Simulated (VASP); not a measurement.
# Cd12C (a cell with a defect) in VASP: further runs

Runs on Cd12C (a cell with a defect). Level: PBEsol. Tasks: single point.

All numbers are computed with VASP 6.6.1; they aren't measurements. Logs are shortened: lines on timing, memory, paths and dates and some standing lists are left out, and cuts for length are marked.

## Step 1: The cell of the first run

The cell holds a defect, 13 atoms: a = 5.960 Å, b = 8.940 Å, c = 5.620 Å, α = 90.00°, β = 90.00°, γ = 120.00°.

## Step 2: Single point, PBEsol

INCAR reads:

```
SYSTEM = Cd12C
PREC = Accurate
ENCUT = 520
EDIFF = 1E-6
ISMEAR = -1
SIGMA = 0.1
LREAL = .FALSE.
LASPH = .TRUE.
NELM = 80
ALGO = Normal
ISIF = 2
LWAVE = .FALSE.
LCHARG = .FALSE.
GGA = PS
NBANDS = 86
```

KPOINTS reads:

```
regular mesh
0
G
  3 2 3
  0 0 0
```

POSCAR reads:

```
Cd12C
1.0
    5.9600000000      0.0000000000      0.0000000000
   -4.4700000000      7.7422670000      0.0000000000
    0.0000000000      0.0000000000      5.6202800000
Cd C
12 1
Direct
    0.0191053241      0.0030352867      0.0657796409
    0.1907879920      0.2756815284      0.4921640915
   -0.0359452933      0.3083592958     -0.0173656828
    0.1345137492      0.5331771689      0.4213135289
    0.0035497530      0.6717799838     -0.0085049143
    0.1554056111      0.8413685552      0.5092628837
    0.5030969085     -0.0093383501     -0.0200701744
    0.7028134902      0.2358094858      0.5045656088
    0.5329665733      0.3616511805     -0.0579330567
    0.6863581359      0.5495289687      0.5180168960
    0.4974440112      0.6782251245      0.0397489093
    0.6157558215      0.8875178291      0.5473214858
    0.3425815597      0.1237105359      0.2983303323
```

Potentials or basis: VASP PAW PBE potentials, release 64 (Cd, C).

Started as:

```bash
> cat potpaw_PBE.64/Cd/POTCAR potpaw_PBE.64/C/POTCAR > POTCAR
> mpirun -np 1 vasp_std > vasp.out
```

OUTCAR:

```text
SYSTEM = Cd12C
   PREC = Accurate
   ENCUT = 520
   EDIFF = 1E-6
   ISMEAR = -1
   LREAL = .FALSE.
   LASPH = .TRUE.
   NELM = 80
   ISIF = 2
   GGA = PS

 ion  position               nearest neighbor table
   1  0.019  0.003  0.066-  13 2.12   3 2.94   5 2.95   7 2.98  11 3.02   7 3.06   6 3.18   2 3.20
                             9 3.21  12 3.42  12 3.59   6 3.70
   2  0.191  0.276  0.492-  13 2.25   4 2.52  10 2.74   8 2.75   9 3.09   3 3.15   1 3.20   3 3.24
                             8 3.25  12 3.46   9 3.57   6 3.78
   3  0.964  0.308  0.983-   7 2.79   9 2.85   1 2.94   8 3.01   4 3.02   5 3.14   2 3.15   9 3.19
                             8 3.23   2 3.24  11 3.26   4 3.60
   4  0.135  0.533  0.421-   2 2.52   8 2.66   6 2.74  10 2.80  11 2.86   5 2.99   3 3.02  12 3.11
                            10 3.26   3 3.60   5 3.66
   5  0.004  0.672  0.991-   9 2.80   7 2.92  11 2.93   1 2.95   4 2.99   6 3.02  11 3.06  10 3.13
                             3 3.14   6 3.20  10 3.39   4 3.66
   6  0.155  0.841  0.509-  13 2.49  12 2.57  10 2.71   4 2.74   5 3.02   1 3.18   5 3.20   7 3.21
                             8 3.40  12 3.45   7 3.49   1 3.70   2 3.78
   7  0.503  0.991  0.980-  13 2.58   3 2.79  11 2.80  12 2.80   5 2.92   1 2.98   1 3.06   6 3.21
                             9 3.24   8 3.28  12 3.48   6 3.49   8 3.51
   8  0.703  0.236  0.505-  13 2.19   4 2.66   2 2.75  10 2.86  12 2.90   3 3.01   9 3.08   3 3.23
                             2 3.25   7 3.28   6 3.40   7 3.51   9 3.66
   9  0.533  0.362  0.942-  13 2.72  10 2.79   5 2.80   3 2.85  11 2.99   8 3.08   2 3.09   3 3.19
                             1 3.21   7 3.24  10 3.55   2 3.57   8 3.66
  10  0.686  0.550  0.518-   6 2.71   2 2.74   9 2.79   4 2.80   8 2.86   5 3.13  12 3.26   4 3.26
                            11 3.33   5 3.39  11 3.53   9 3.55
  11  0.497  0.678  0.040-   7 2.80   4 2.86   5 2.93   9 2.99   1 3.02   5 3.06  12 3.22   3 3.26
                            12 3.29  10 3.33  10 3.53
  12  0.616  0.888  0.547-   6 2.57   7 2.80   8 2.90   4 3.11  11 3.22  10 3.26  11 3.29   1 3.42
                             6 3.45   2 3.46   7 3.48   1 3.59
  13  0.343  0.124  0.298-   1 2.12   8 2.19   2 2.25   6 2.49   7 2.58   9 2.72

  LATTYP: Found a simple monoclinic cell.
 ALAT       =     5.9600000000
 B/A-ratio  =     0.9430000000
 C/A-ratio  =     1.3228756374
 COS(beta)  =    -0.1889822391

  Lattice vectors:

 A1 = (   5.9600000000,   0.0000000000,   0.0000000000)
 A2 = (   0.0000000000,   0.0000000000,   5.6202800000)
 A3 = (  -1.4900000000,  -7.7422670000,   0.0000000000)

Analysis of symmetry for initial positions (statically):
=====================================================================
 Subroutine PRICEL returns:
 Original cell was already a primitive cell.

 Routine SETGRP: Setting up the symmetry group for a
 simple monoclinic supercell.

 Subroutine GETGRP returns: Found  1 space group operations
 (whereof  1 operations were pure point group operations)
 out of a pool of  4 trial point group operations.

The static configuration has the point symmetry C_1 .

Analysis of symmetry for dynamics (positions and initial velocities):
=====================================================================
 Subroutine PRICEL returns:
 Original cell was already a primitive cell.

 Routine SETGRP: Setting up the symmetry group for a
 simple monoclinic supercell.

 Subroutine GETGRP returns: Found  1 space group operations
 (whereof  1 operations were pure point group operations)
 out of a pool of  4 trial point group operations.

The dynamic configuration has the point symmetry C_1 .

 Subroutine INISYM returns: Found  1 space group operations
 (whereof  1 operations are pure point group operations),
 and found     1 'primitive' translations

----------------------------------------------------------------------------------------

                                     Primitive cell

  volume of cell :     259.3417

  direct lattice vectors                    reciprocal lattice vectors
     5.960000000  0.000000000  0.000000000     0.167785235  0.096870852  0.000000000
    -4.470000000  7.742267000  0.000000000     0.000000000  0.129161136  0.000000000
     0.000000000  0.000000000  5.620280000     0.000000000  0.000000000  0.177927078

  length of vectors
     5.960000000  8.939999905  5.620280000     0.193741702  0.129161136  0.177927078

  position of ions in fractional coordinates (direct lattice)
[... 67 lines left out ...]
|                                                                             |
 -----------------------------------------------------------------------------

 Subroutine IBZKPT returns following result:
 ===========================================

 Found     10 irreducible k-points:

 Following reciprocal coordinates:
            Coordinates               Weight
  0.000000  0.000000  0.000000      1.000000
  0.333333  0.000000  0.000000      2.000000
  0.000000  0.500000  0.000000      1.000000
  0.333333  0.500000  0.000000      2.000000
  0.000000  0.000000  0.333333      2.000000
  0.333333  0.000000  0.333333      2.000000
 -0.333333 -0.000000  0.333333      2.000000
  0.000000  0.500000  0.333333      2.000000
  0.333333  0.500000  0.333333      2.000000
 -0.333333  0.500000  0.333333      2.000000
   k-points           NKPTS =     10   k-points in BZ     NKDIM =     10   number of bands    NBANDS=     86
   number of dos      NEDOS =    301   number of ions     NIONS =     13
   total plane-waves  NPLWV = 141120
   dimension x,y,z NGX =    48 NGY =   70 NGZ =   42
   dimension x,y,z NGXF=    96 NGYF=  140 NGZF=   84
   ions per type =              12   1
   NGX,Y,Z   is equivalent  to a cutoff of  13.39, 13.02, 12.42 a.u.
   NGXF,Y,Z  is equivalent  to a cutoff of  26.78, 26.03, 24.85 a.u.
 SYSTEM =  Cd12C
   PREC   = accura    normal or accurate (medium, high low for compatibility)
   ISTART =      0    job   : 0-new  1-cont  2-samecut
   ICHARG =      2    charge: 1-file 2-atom 10-const
   ISPIN  =      1    spin polarized calculation?
   LNONCOLLINEAR =      F non collinear calculations
   LSORBIT =      F    spin-orbit coupling
   LASPH  =      T    aspherical Exc in radial PAW
   ENCUT  =  520.0 eV  38.22 Ry    6.18 a.u.  11.08 16.62 10.45*2*pi/ulx,y,z
   NELM   =     80;   NELMIN=  2; NELMDL= -5     # of ELM steps
   EDIFF  = 0.1E-05   stopping-criterion for ELM
   LREAL  =      F    real-space projection
   EDIFFG = 0.1E-04   stopping-criterion for IOM
   NSW    =      0    number of steps for IOM
   IBRION =     -1    ionic relax: 0-MD 1-quasi-New 2-CG
   NFREE  =      0    steps in history (QN), initial steepest desc. (CG)
   ISIF   =      2    stress and relaxation
   ISYM   =      2    0-nonsym 1-usesym 2-fastsym
   POTIM  = 0.5000    time-step for ionic-motion
   TEBEG  =    0.0;   TEEND  =   0.0 temperature during run
   PSTRESS=    0.0 pullay stress
   NELECT =     148.0000    total number of electrons
   NUPDOWN=      -1.0000    fix difference up-down
   EMIN   =  10.00;   EMAX   =-10.00  energy-range for DOS
   EFERMI =   0.00;   METHOD = LEGACY
   ISMEAR =    -1;   SIGMA  =   0.10  broadening in eV -4-tet -1-fermi 0-gaus
   EFERMI_NEDOS =   21; number of points for ismear=-14 and -15
   IALGO  =     38    algorithm
   IMIX   =      4    mixing-type and parameters
     AMIX     =   0.40;   BMIX     =  1.00
     AMIX_MAG =   1.60;   BMIX_MAG =  1.00
  volume/ion in A,a.u.               =      19.95       134.62
  Fermi-wavevector in a.u.,A,eV,Ry     =   1.357911  2.566080 25.088083  1.843922
  Thomas-Fermi vector in A             =   2.484789
   LORBIT       =      0    0 simple, 1 ext, 2 COOP (PROOUT), +10 PAW based schemes
   GGA     = PS    functional components
   LHFCALC =     F    Hartree Fock is set to
   AEXX    =    0.0000 exact exchange contribution
   IVDW    =     0    specifies the selected vdW correction
   LEPSILON=     F    determine dielectric tensor
   LRPA    =     F    only Hartree local field effects (RPA)
 non-spin polarized calculation
  energy-cutoff  :      520.00
  volume of cell :      259.34
 maximum number of plane-waves:      7003
 NGX is ok and might be reduce to    48

 number of electron     148.0000009 magnetization

 Free energy of the ion-electron system (eV)
  ---------------------------------------------------
  ext. energy  EPLUGINS =         0.00000000
  ---------------------------------------------------
  free energy    TOTEN  =       -18.58721116 eV

  energy without entropy =      -18.45757509  energy(sigma->0) =      -18.52239312

 E-fermi :   3.0508     XC(G=0): -11.3329

 val. band max:        3.0268285588   @ k =   0.3333   0.5000   0.0000
 cond. band min:       3.0806896596   @ k =   0.0000   0.0000   0.3333
 fundamental gap:      0.0538611008
 Fermi energy:         3.0508140794

 k-point     1 :       0.0000    0.0000    0.0000
  band No.  band energies     occupation
      1      -8.7274      2.00000
      2      -7.3946      2.00000
      3      -7.3306      2.00000
      4      -7.1030      2.00000
      5      -7.0766      2.00000
      6      -6.9436      2.00000
[... 879 lines left out ...]
     85       7.9309      0.00000
     86       8.5285      0.00000

------------------------ aborting loop because EDIFF is reached ----------------------------------------

  FORCE on cell =-STRESS in cart. coord.  units (eV):
  Direction    XX          YY          ZZ          XY          YZ          ZX
  --------------------------------------------------------------------------------------
  -------------------------------------------------------------------------------------
  Total       13.4711827     11.7494252      5.6661104      0.6180462      0.7166979      1.3562769
  in kB       83.2231120     72.5863312     35.0044497      3.8182046      4.4276612      8.3788918
  external PRESSURE =      63.6046310 kB  Pullay stress =       0.0000000 kB

 VOLUME and BASIS-vectors are now :
 -----------------------------------------------------------------------------
  energy-cutoff  :      520.00
  volume of cell :      259.34
      direct lattice vectors                 reciprocal lattice vectors
     5.960000000  0.000000000  0.000000000     0.167785235  0.096870852  0.000000000
    -4.470000000  7.742267000  0.000000000     0.000000000  0.129161136  0.000000000
     0.000000000  0.000000000  5.620280000     0.000000000  0.000000000  0.177927078

 POSITION                                       TOTAL-FORCE (eV/Angst)
 -----------------------------------------------------------------------------------
      0.10030      0.02350      0.36970        -1.064477     -0.499819     -0.664299
     -0.09520      2.13440      2.76610         1.018503     -1.741658      0.376809
      4.36740      2.38740      5.52268         0.608496      0.494825     -0.168829
     -1.58160      4.12800      2.36790         0.114985      1.666361     -0.282625
     -2.98170      5.20110      5.57248        -0.084374      0.053870     -0.057641
     -2.83470      6.51410      2.86220        -1.530099      1.299552     -0.055066
     -1.42980      7.66997      5.50748        -0.314394      0.353649      0.402154
      3.13470      1.82570      2.83580        -0.471713     -1.005815      0.213495
      1.55990      2.80000      5.29468        -0.641716     -0.696506      0.659670
      1.63430      4.25460      2.91140        -0.972274      0.752388     -0.319121
     -0.06690      5.25100      0.22340         0.582688     -0.226582     -0.070844
     -0.29730      6.87140      3.07610         2.085492     -0.240421     -0.199899
      1.48880      0.95780      1.67670         0.668884     -0.209844      0.166197
 -----------------------------------------------------------------------------------
    total drift:                                0.000219      0.000220      0.000864

  FREE ENERGIE OF THE ION-ELECTRON SYSTEM (eV)
  ---------------------------------------------------
  free  energy   TOTEN  =       -18.5872111558 eV

  energy  without entropy=      -18.4575750885  energy(sigma->0) =      -18.52239312
```

It took 5.1 min on 1 thread of Intel Xeon 8481C, shared host; peak memory 0.43 GiB.

Results:

| Item | Value |
| --- | --- |
| Free energy | -18.5872 eV |
| Pressure | 6.4 GPa |
| Largest force | 2.109 eV/Å |
| Band gap on the k mesh | zero (bands 74 and 75 overlap by 0.86 eV) |

Forces on the atoms (eV/Å):
```
Cd  -1.064 -0.500 -0.664
Cd   1.019 -1.742  0.377
Cd   0.608  0.495 -0.169
Cd   0.115  1.666 -0.283
Cd  -0.084  0.054 -0.058
Cd  -1.530  1.300 -0.055
Cd  -0.314  0.354  0.402
Cd  -0.472 -1.006  0.213
Cd  -0.642 -0.697  0.660
Cd  -0.972  0.752 -0.319
Cd   0.583 -0.227 -0.071
Cd   2.085 -0.240 -0.200
C    0.669 -0.210  0.166
```

Stress tensor (GPa, compression positive):
```
8.32 0.38 0.84
0.38 7.26 0.44
0.84 0.44 3.50
```

Caveat: the k points lie up to 0.41 Å⁻¹ apart, too coarse for converged energies and pressures of a metal; the PAW data sets were made with another functional, which shifts forces and pressure a little.

## Step 3: Single point, PBEsol

INCAR reads:

```
SYSTEM = Cd12C
  PREC = Accurate
  ENCUT = 520
  EDIFF = 1E-6
  ISMEAR = -1
  SIGMA = 0.1
  LREAL = .False.
  LASPH = .True.
  NELM = 80
  ALGO = Normal
  ISIF = 2
  LWAVE = .False.
  LCHARG = .False.
  GGA = PS
  NBANDS = 86
```

KPOINTS reads:

```
regular mesh
0
Gamma
  3 2 3
  0 0 0
```

POSCAR reads:

```
Cd12C
1.0
    5.9600000000      0.0000000000      0.0000000000
   -4.4700000000      7.7422670000      0.0000000000
    0.0000000000      0.0000000000      5.6202800000
Cd C
12 1
Direct
    0.0038715794      0.0016274303      0.1063470147
    0.2182028179      0.2652323925      0.4965055122
   -0.0396672839      0.2971997737     -0.0087184268
    0.1547492114      0.5516342952      0.3820272300
   -0.0020094255      0.6816608107     -0.0118143580
    0.1239713134      0.8371966505      0.4897798686
    0.4949636609     -0.0003616512     -0.0253368160
    0.7000396158      0.2213951030      0.5254364551
    0.5158724126      0.3626844695     -0.0477734205
    0.6831043838      0.5599781046      0.5073234785
    0.5034249659      0.6829782543      0.0248919983
    0.6468265653      0.8796389998      0.5530151523
    0.3659729369      0.0856596653      0.3227775129
```

Potentials or basis: VASP PAW PBE potentials, release 64 (Cd, C).

Started as:

```bash
> cat potpaw_PBE.64/Cd/POTCAR potpaw_PBE.64/C/POTCAR > POTCAR
> mpirun -np 1 vasp_std > vasp.out
```

Run time: 5.4 min. Hardware: 1 thread of Intel Xeon 8481C, shared host; peak memory 0.43 GiB.

It converged, with:

```yaml
Free_energy: -19.0990 eV
Pressure: 5.8 GPa
Largest_force: 1.450 eV/Å
Band_gap_on_the_k_mesh: zero (bands 74 and 75 overlap by 0.81 eV)
```

Forces on the atoms (eV/Å):
```
Cd  -0.591  0.119 -0.502
Cd  -0.294 -0.654  0.007
Cd   0.409  0.830 -0.217
Cd   0.217 -0.778  0.667
Cd   0.019 -0.207 -0.527
Cd   0.404  0.951  1.017
Cd  -0.253 -0.131  0.066
Cd   0.991  0.807  0.631
Cd  -0.146 -0.431  0.262
Cd  -0.722 -0.482 -0.032
Cd   0.434  0.074 -0.487
Cd   0.242 -0.152  0.046
C   -0.710  0.052 -0.929
```

Stress tensor (GPa, compression positive):
```
 4.83  1.98  1.00
 1.98  7.77 -0.33
 1.00 -0.33  4.67
```

Levels at points of the mesh, in eV from the Fermi level:
| k point | band 72 | band 73 | band 74 | band 75 | band 76 | band 77 |
| --- | --- | --- | --- | --- | --- | --- |
| (0.00, 0.00, 0.00) | -0.83 | -0.80 | -0.10 | 0.31 | 0.54 | 0.74 |
| (0.00, 0.50, 0.00) | -2.15 | -0.83 | -0.17 | 0.25 | 0.82 | 1.04 |

Caveat: the k points lie up to 0.41 Å⁻¹ apart, too coarse for converged energies and pressures of a metal; the PAW data sets were made with another functional, which shifts forces and pressure a little.

The gap in the log of VASP goes by the Fermi energy; the results here count the filled bands.